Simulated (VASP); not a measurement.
The system is B.

```xyz
1
Lattice="-1.1538 1.1538 1.1538 1.1538 -1.1538 1.1538 1.1538 1.1538 -1.1538" Properties=species:S:1:pos:R:3 pbc="T T T"
B     0.0000    0.0000    0.0000
```

Base run:

- Program: VASP 6.6.1
- Functional: r2SCAN
- Potentials or basis: VASP PAW PBE potentials, release 64 (B)
- Cutoff: 520 eV
- k mesh: 18 × 18 × 18
- Occupations: fermi-dirac, width 0.08 eV
- Spin: no spin polarisation

Its results: pressure -4.2 GPa.

The run is repeated on the same cell with these changes: functional from r2SCAN to PBE; further incar settings from ALGO = Normal; EDIFF = 1e-08; NBANDS = 8 to ALGO = Normal; EDIFF = 1e-06; NBANDS = 8. What comes out?

Pressure -0.1 GPa.

Caveats: the PAW data sets were made with another functional, which shifts forces and pressure a little (some runs).

Time and hardware: of two timed runs behind this, the shorter took 4.4 s of wall time and the longer 25 s, on one MPI rank of Intel Xeon Platinum 8259CL (Skylake/Cascade Lake). For example: PBE single point, 4.4 s. The hosts were shared, so the times are rough.
